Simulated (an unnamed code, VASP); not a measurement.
**Two plane-wave programs on Ga**

```xyz
4
Lattice="2.2615 -3.8305 0.0000 2.2615 3.8305 0.0000 0.0000 0.0000 4.5240" Properties=species:S:1:pos:R:3 pbc="T T T"
Ga    2.2615    1.1867    1.8956
Ga    2.2615    2.6438    4.1576
Ga    2.2615   -1.1867    2.6284
Ga    2.2615   -2.6438    0.3664
```

Alike in both runs: task single point; functional PBEsol; k mesh 6 × 6 × 5; occupations fermi-dirac, width 0.05 eV; no spin polarisation.

|  | VASP | unnamed code |
| --- | --- | --- |
| version | VASP 6.6.1 | unnamed code |
| potentials or method | VASP PAW PBE potentials, release 64 (Ga_d) | unnamed-code PAW |
| plane-wave cutoff (eV) | 520 | 420 |
| valence electrons in the cell | 52 | 52 |

The unnamed code gave:

| Item | Value |
| --- | --- |
| gap on the k mesh at the Fermi level (eV) | none |
| pressure (GPa) | -1.5 |
| traceless stress, the component that is largest in VASP (GPa) | 0.12 |
| rms of the force components (eV/Å) | 0.062 |

Problem. What did VASP give for the same quantities?

Solution. gap on the k mesh at the Fermi level (eV): none; pressure (GPa): -1.5; traceless stress, the component that is largest in VASP (GPa): 0.11; rms of the force components (eV/Å): 0.059.

VASP's potentials were made for PBE, not for PBEsol. Atom by atom the forces differ by 0.003 eV/Å (rms over components). A gap of «none» marks a metal or a gap that the smearing closes.

Cost of the runs:

|  | VASP | unnamed code |
| --- | --- | --- |
| wall time | not given | 3.2 s |
| run on | 1 core | 2 threads |
| processor | Intel Xeon 6975P-C (Granite Rapids) | Arm Neoverse V1 |
| launch command | `mpirun -np 1 vasp_std > vasp.out` | `dft run input.yaml --threads 2 --pin off --max-ram 5632MiB --backend cpu --events-out ev --progress --plain --runs-dir out` |

Each time is that of a single run on a shared host, so it is rough. A time includes anything else that the run computed. The unnamed code was a development build. These times show the scale of the cost.
